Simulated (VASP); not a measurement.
The system is Mg.

```
Mg
1.0
     3.06543    0.00000    0.00000
    -1.53271    2.65474    0.00000
     0.00000    0.00000   10.14710
Mg
2
Cartesian
  0.0000 1.7698 8.6966
  1.5327 0.8849 1.4505
```

This cell differs from its parent crystal: atoms taken out.

```yaml
Program: VASP 6.6.1
Task: relaxation of cell and atoms
Functional: PBE
Potentials_or_basis: VASP PAW PBE potentials, release 64 (Mg_sv)
Cutoff: 840 eV
k_mesh: 12 × 12 × 4
Occupations: gaussian, width 0.1 eV
Spin: no spin polarisation
```

At the start: pressure -0.1 GPa; volume 41.29 Å³/atom.

Question: How do energy, volume and symmetry change on relaxing?

Answer: Over 40 steps the energy falls by 316.2 meV/atom and the volume is 22.75 Å³/atom (-44.9 %); space group P-3m1 (No. 164, to 0.1 Å) before, P6_3/mmc (No. 194, to 0.1 Å).

The path:
| step | energy change (eV) | largest force (eV/Å) | pressure (GPa) | volume (Å³) |
| --- | --- | --- | --- | --- |
| 1 | 0.0000 | 0.1654 | -0.13 | 82.58 |
| 2 | -0.0123 | 0.1355 | -0.25 | 82.16 |
| 3 | -0.0241 | 0.0027 | -0.45 | 81.14 |
| 4 | -0.0242 | 0.0228 | -0.44 | 81.26 |
| 5 | -0.0267 | 0.0346 | 0.01 | 79.32 |
| 6 | -0.0267 | 0.0306 | -0.02 | 79.44 |
| 7 | -0.0268 | 0.0263 | -0.02 | 79.36 |
| 8 | -0.0271 | 0.0131 | 0.01 | 79.12 |
| 9 | -0.0268 | 0.0144 | 0.07 | 78.64 |
| 10 | -0.0271 | 0.0068 | 0.02 | 79.00 |
| 11 | -0.0272 | 0.0057 | 0.01 | 78.98 |
| 12 | -0.0273 | 0.0036 | 0.00 | 78.91 |
| 13 | -0.0276 | 0.0028 | -0.04 | 78.78 |
| 14 | -0.0281 | 0.0152 | -0.11 | 78.50 |
| 15 | -0.0286 | 0.0348 | -0.27 | 77.95 |
| 16 | -0.0288 | 0.0344 | -0.27 | 77.84 |
| 17 | -0.0292 | 0.0346 | -0.27 | 77.49 |
| 18 | -0.0302 | 0.0319 | -0.26 | 76.80 |
| 19 | -0.0325 | 0.0238 | -0.24 | 75.43 |
| 20 | -0.0386 | 0.0051 | -0.21 | 72.68 |
| 21 | -0.0629 | 0.0714 | -0.15 | 67.19 |
| 22 | -0.1924 | 0.4257 | 0.17 | 56.28 |
| 23 | 0.0798 | 0.5928 | 19.19 | 34.68 |
| 24 | 0.0206 | 1.3143 | 4.04 | 51.61 |
| 25 | -0.1124 | 1.9135 | 7.29 | 43.12 |
| 26 | -0.0780 | 2.0787 | 11.58 | 38.90 |
| 27 | 0.0272 | 2.0055 | 15.15 | 36.79 |
| 28 | 0.0903 | 1.9425 | 16.94 | 35.98 |
| 29 | -0.0876 | 1.6070 | 13.47 | 37.26 |
| 30 | -0.4379 | 0.8342 | 5.53 | 41.29 |
| 31 | -0.5631 | 0.0549 | -2.89 | 50.17 |
| 32 | -0.5850 | 0.1657 | -1.46 | 47.86 |
| 33 | -0.5860 | 0.1988 | -1.06 | 47.30 |
| 34 | -0.5955 | 0.1771 | -0.93 | 47.06 |
| 35 | -0.6155 | 0.1246 | -0.49 | 46.33 |
| 36 | -0.6307 | 0.0071 | 0.67 | 44.83 |
| 37 | -0.6311 | 0.0122 | 0.46 | 45.06 |
| 38 | -0.6311 | 0.0070 | 0.51 | 45.00 |
| 39 | -0.6321 | 0.0009 | 0.22 | 45.33 |
| 40 | -0.6323 | 0.0021 | 0.07 | 45.51 |

Final structure:
```xyz
2
Lattice="3.1666 0.0000 0.0000 -1.5833 2.7424 0.0000 0.0000 0.0000 5.2402" Properties=species:S:1:pos:R:3 pbc="T T T"
Mg    0.0000    1.8283    3.9298
Mg    1.5833    0.9141    1.3104
```

Caveat: the cell differs from its parent crystal (atoms taken out); the volume moved by over 15 % at a fixed basis, so the end points are rough; the relaxation moved the vacuum too, so the length across it says nothing of the material.

The PBE cell relaxation behind this (2 atoms in its input) needed 53 min (wall time) on one MPI rank of Intel Xeon Platinum 8488C (Sapphire Rapids). Launch command: `mpirun -np 1 vasp_std > vasp.out`. The host was shared with other jobs, which can slow a run.
